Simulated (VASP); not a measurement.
# CdF2 (Fm-3m) in VASP: notebook

Runs on CdF2. Level: PBE. Tasks: single point.

Program: VASP 6.6.1. These are calculated values, not measurements. Logs are shortened: lines on timing, memory, paths and dates and some standing lists are left out, and cuts for length are marked.

## Step 1: The cell of the first run

The structure is cubic, space group Fm-3m (No. 225). The conventional cell has a = 5.481 Å, b = 5.481 Å, c = 5.481 Å, α = 90.00°, β = 90.00°, γ = 90.00°. Within 3.1 Å of Cd (site symmetry m-3m) lie 8 F at 2.37 Å. F (site symmetry -43m) has 4 Cd at 2.37 Å and 6 F at 2.74 Å within 3.1 Å.

## Step 2: Single point, PBE

The input, INCAR:

```
  PREC = Accurate
  ENCUT = 600
  EDIFF = 1E-6
  ISMEAR = 0
  SIGMA = 0.02
  LREAL = False
  LASPH = True
  NELM = 120
  ALGO = Normal
  ISIF = 2
  LWAVE = False
  LCHARG = False
  GGA = PE
  NBANDS = 20
  GGA_COMPAT = False
```

The input, KPOINTS:

```
Automatic mesh
0
Gamma
  8 8 8
```

The input, POSCAR:

```
CdF2
1.0
    0.0000000000      2.7406016842      2.7406016842
    2.7406016842      0.0000000000      2.7406016842
    2.7406016842      2.7406016842      0.0000000000
Cd F
1 2
Direct
    0.0000000000      0.0000000000      0.0000000000
    0.2500000000      0.2500000000      0.2500000000
    0.7500000000      0.7500000000      0.7500000000
```

Potentials or basis: VASP PAW PBE potentials, release 64 (Cd, F).

The run is started by

```
$ cat potpaw_PBE.64/Cd/POTCAR potpaw_PBE.64/F/POTCAR > POTCAR
$ mpirun -np 1 vasp_std > vasp.out
```

OUTCAR:

```text
PREC = Accurate
   ENCUT = 600
   EDIFF = 1E-6
   ISMEAR = 0
   LREAL = False
   LASPH = True
   NELM = 120
   ISIF = 2
   GGA = PE

 ion  position               nearest neighbor table
   1  0.000  0.000  0.000-   2 2.37   3 2.37   3 2.37   3 2.37   3 2.37   2 2.37   2 2.37   2 2.37

   2  0.250  0.250  0.250-   1 2.37   1 2.37   1 2.37   1 2.37
   3  0.750  0.750  0.750-   1 2.37   1 2.37   1 2.37   1 2.37

  LATTYP: Found a face centered cubic cell.
 ALAT       =     5.4812033684

  Lattice vectors:

 A1 = (   0.0000000000,   2.7406016842,   2.7406016842)
 A2 = (   2.7406016842,   0.0000000000,   2.7406016842)
 A3 = (   2.7406016842,   2.7406016842,   0.0000000000)

Analysis of symmetry for initial positions (statically):
=====================================================================
 Subroutine PRICEL returns:
 Original cell was already a primitive cell.

 Routine SETGRP: Setting up the symmetry group for a
 face centered cubic supercell.

 Subroutine GETGRP returns: Found 48 space group operations
 (whereof 48 operations were pure point group operations)
 out of a pool of 48 trial point group operations.

The static configuration has the point symmetry O_h .

Analysis of symmetry for dynamics (positions and initial velocities):
=====================================================================
 Subroutine PRICEL returns:
 Original cell was already a primitive cell.

 Routine SETGRP: Setting up the symmetry group for a
 face centered cubic supercell.

 Subroutine GETGRP returns: Found 48 space group operations
 (whereof 48 operations were pure point group operations)
 out of a pool of 48 trial point group operations.

The dynamic configuration has the point symmetry O_h .

 Subroutine INISYM returns: Found 48 space group operations
 (whereof 48 operations are pure point group operations),
 and found     1 'primitive' translations

----------------------------------------------------------------------------------------

                                     Primitive cell

  volume of cell :      41.1688

  direct lattice vectors                    reciprocal lattice vectors
     0.000000000  2.740601684  2.740601684    -0.182441689  0.182441689  0.182441689
     2.740601684  0.000000000  2.740601684     0.182441689 -0.182441689  0.182441689
     2.740601684  2.740601684  0.000000000     0.182441689  0.182441689 -0.182441689

  length of vectors
[... 81 lines left out ...]
   LASPH  =      T    aspherical Exc in radial PAW
   ENCUT  =  600.0 eV  44.10 Ry    6.64 a.u.   7.74  7.74  7.74*2*pi/ulx,y,z
   NELM   =    120;   NELMIN=  2; NELMDL= -5     # of ELM steps
   EDIFF  = 0.1E-05   stopping-criterion for ELM
   LREAL  =      F    real-space projection
   EDIFFG = 0.1E-04   stopping-criterion for IOM
   NSW    =      0    number of steps for IOM
   IBRION =     -1    ionic relax: 0-MD 1-quasi-New 2-CG
   NFREE  =      0    steps in history (QN), initial steepest desc. (CG)
   ISIF   =      2    stress and relaxation
   ISYM   =      2    0-nonsym 1-usesym 2-fastsym
   POTIM  = 0.5000    time-step for ionic-motion
   TEBEG  =    0.0;   TEEND  =   0.0 temperature during run
   PSTRESS=    0.0 pullay stress
   NELECT =      26.0000    total number of electrons
   NUPDOWN=      -1.0000    fix difference up-down
   EMIN   =  10.00;   EMAX   =-10.00  energy-range for DOS
   EFERMI =   0.00;   METHOD = LEGACY
   ISMEAR =     0;   SIGMA  =   0.02  broadening in eV -4-tet -1-fermi 0-gaus
   EFERMI_NEDOS =   21; number of points for ismear=-14 and -15
   IALGO  =     38    algorithm
   IMIX   =      4    mixing-type and parameters
     AMIX     =   0.40;   BMIX     =  1.00
     AMIX_MAG =   1.60;   BMIX_MAG =  1.00
  volume/ion in A,a.u.               =      13.72        92.61
  Fermi-wavevector in a.u.,A,eV,Ry     =   1.404570  2.654252 26.841800  1.972817
  Thomas-Fermi vector in A             =   2.527118
   LORBIT       =      0    0 simple, 1 ext, 2 COOP (PROOUT), +10 PAW based schemes
   GGA     = PE    functional components
   LHFCALC =     F    Hartree Fock is set to
   AEXX    =    0.0000 exact exchange contribution
   IVDW    =     0    specifies the selected vdW correction
   LEPSILON=     F    determine dielectric tensor
   LRPA    =     F    only Hartree local field effects (RPA)
 non-spin polarized calculation
 Gauss-broadening in eV      SIGMA  =   0.02
  energy-cutoff  :      600.00
  volume of cell :       41.17
 maximum number of plane-waves:      1387
   NGX = 15   NGY = 15   NGZ = 15

 number of electron      25.9999991 magnetization

 Free energy of the ion-electron system (eV)
  ---------------------------------------------------
  ext. energy  EPLUGINS =         0.00000000
  ---------------------------------------------------
  free energy    TOTEN  =       -10.90848676 eV

  energy without entropy =      -10.90848676  energy(sigma->0) =      -10.90848676

 E-fermi :  -1.4802     XC(G=0): -10.1348

 val. band max:       -1.6864920674   @ k =  -0.2500   0.5000   0.2500
 cond. band min:       1.2013948056   @ k =   0.0000   0.0000   0.0000
 fundamental gap:      2.8878868730
 Fermi energy:        -1.4802039746

 k-point     1 :       0.0000    0.0000    0.0000
  band No.  band energies     occupation
      1     -22.2202      2.00000
      2     -21.2512      2.00000
      3      -7.1662      2.00000
      4      -7.1662      2.00000
      5      -7.1662      2.00000
      6      -6.1706      2.00000
[... 541 lines left out ...]
     19      16.6559      0.00000
     20      20.1532      0.00000

 [... further k-points ...]

------------------------ aborting loop because EDIFF is reached ----------------------------------------

  FORCE on cell =-STRESS in cart. coord.  units (eV):
  Direction    XX          YY          ZZ          XY          YZ          ZX
  --------------------------------------------------------------------------------------
  -------------------------------------------------------------------------------------
  Total        0.1001448      0.1001448      0.1001448      0.0000000     -0.0000000      0.0000000
  in kB        3.8973675      3.8973675      3.8973675      0.0000000     -0.0000000      0.0000000
  external PRESSURE =       3.8973675 kB  Pullay stress =       0.0000000 kB

 VOLUME and BASIS-vectors are now :
 -----------------------------------------------------------------------------
  energy-cutoff  :      600.00
  volume of cell :       41.17
      direct lattice vectors                 reciprocal lattice vectors
     0.000000000  2.740601684  2.740601684    -0.182441689  0.182441689  0.182441689
     2.740601684  0.000000000  2.740601684     0.182441689 -0.182441689  0.182441689
     2.740601684  2.740601684  0.000000000     0.182441689  0.182441689 -0.182441689

 POSITION                                       TOTAL-FORCE (eV/Angst)
 -----------------------------------------------------------------------------------
      0.00000      0.00000      0.00000         0.000000     -0.000000      0.000000
      1.37030      1.37030      1.37030        -0.000000     -0.000000     -0.000000
      4.11090      4.11090      4.11090         0.000000      0.000000      0.000000
 -----------------------------------------------------------------------------------
    total drift:                                0.000000     -0.000000      0.000000

  FREE ENERGIE OF THE ION-ELECTRON SYSTEM (eV)
  ---------------------------------------------------
  free  energy   TOTEN  =       -10.9084867636 eV

  energy  without entropy=      -10.9084867636  energy(sigma->0) =      -10.90848676
```

OSZICAR:

```text
N       E                     dE             d eps       ncg     rms          rms(c)
DAV:   1     0.215540730992E+03    0.21554E+03   -0.16686E+04  1184   0.146E+03
DAV:   2    -0.269237322136E+01   -0.21823E+03   -0.20944E+03  1256   0.361E+02
DAV:   3    -0.126401156658E+02   -0.99477E+01   -0.99148E+01  1312   0.839E+01
DAV:   4    -0.126886077886E+02   -0.48492E-01   -0.48488E-01  1244   0.594E+00
DAV:   5    -0.126887876429E+02   -0.17985E-03   -0.17985E-03  1320   0.330E-01    0.963E+00
DAV:   6    -0.108823008730E+02    0.18065E+01   -0.41711E+00  1480   0.390E+01    0.688E+00
DAV:   7    -0.109277833244E+02   -0.45482E-01   -0.94212E-01  1184   0.878E+00    0.392E+00
DAV:   8    -0.109179624714E+02    0.98209E-02   -0.16180E-01  1200   0.364E+00    0.752E-01
DAV:   9    -0.109077934045E+02    0.10169E-01   -0.38871E-02  1388   0.226E+00    0.983E-02
DAV:  10    -0.109083536121E+02   -0.56021E-03   -0.30899E-03  1200   0.642E-01    0.127E-01
DAV:  11    -0.109084632698E+02   -0.10966E-03   -0.21073E-04  1252   0.151E-01    0.461E-02
DAV:  12    -0.109084850632E+02   -0.21793E-04   -0.69474E-05  1188   0.699E-02    0.194E-02
DAV:  13    -0.109084871438E+02   -0.20806E-05   -0.96666E-06  1244   0.254E-02    0.462E-03
DAV:  14    -0.109084867636E+02    0.38030E-06   -0.10757E-06   988   0.123E-02
   1 F= -.10908487E+02 E0= -.10908487E+02  d E =-.828083E-50
```

stdout:

```text
POSCAR found type information on POSCAR CdF
 POSCAR found :  2 types and       3 ions
 scaLAPACK will be used
 LDA part: xc-table for (Slater+PW92), standard interpolation
 POSCAR, INCAR and KPOINTS ok, starting setup
 FFT: planning ... GRIDC
 FFT: planning ... GRID_SOFT
 FFT: planning ... GRID
 WAVECAR not read
 entering main loop
```

It took 35 s on 1 thread of AMD EPYC (Zen 3), shared host; peak memory 0.15 GiB.

What came out:

```
Free energy            : -10.9085 eV
Pressure               : 0.4 GPa
Band gap on the k mesh : 2.89 eV (least direct gap 3.45 eV)
```

## Step 3: Single point, PBE

The input, INCAR:

```
SYSTEM = CdF2
  PREC = Accurate
  ENCUT = 600
  EDIFF = 1E-6
  ISMEAR = 0
  SIGMA = 0.02
  LREAL = .False.
  LASPH = .True.
  NELM = 120
  ALGO = Normal
  ISIF = 2
  LWAVE = .False.
  LCHARG = .False.
  GGA = PE
  NBANDS = 20
  GGA_COMPAT = .False.
```

The input, KPOINTS:

```
Automatic mesh
0
Gamma
  8 8 8
  0 0 0
```

POSCAR is that of step 2.

Potentials or basis: VASP PAW PBE potentials, release 64 (Cd, F).

The run is started by

```
$ cat potpaw_PBE.64/Cd/POTCAR potpaw_PBE.64/F/POTCAR > POTCAR
$ mpirun -np 1 vasp_std > vasp.out
```

Wall time 26 s (1 thread of Intel Xeon 8481C, shared host); peak memory 0.18 GiB.

The run converged. Its results:

| Quantity | Value |
| --- | --- |
| Free energy | -10.9085 eV |
| Pressure | 0.4 GPa |
| Band gap on the k mesh | 2.89 eV (least direct gap 3.45 eV) |

Levels at points of the mesh, in eV from the valence-band top:
| k point | band 10 | band 11 | band 12 | band 13 | band 14 | band 15 | band 16 | band 17 |
| --- | --- | --- | --- | --- | --- | --- | --- | --- |
| (0.00, 0.00, 0.00) | -0.85 | -0.56 | -0.56 | -0.56 | 2.89 | 12.45 | 12.45 | 12.45 |
| (0.50, 0.00, 0.00) | -1.65 | -1.65 | -0.43 | -0.43 | 6.79 | 8.98 | 14.05 | 14.05 |
| (0.50, 0.50, 0.00) | -2.69 | -0.41 | -0.08 | -0.08 | 7.58 | 9.37 | 11.81 | 13.82 |

A k mesh can miss the band edges.
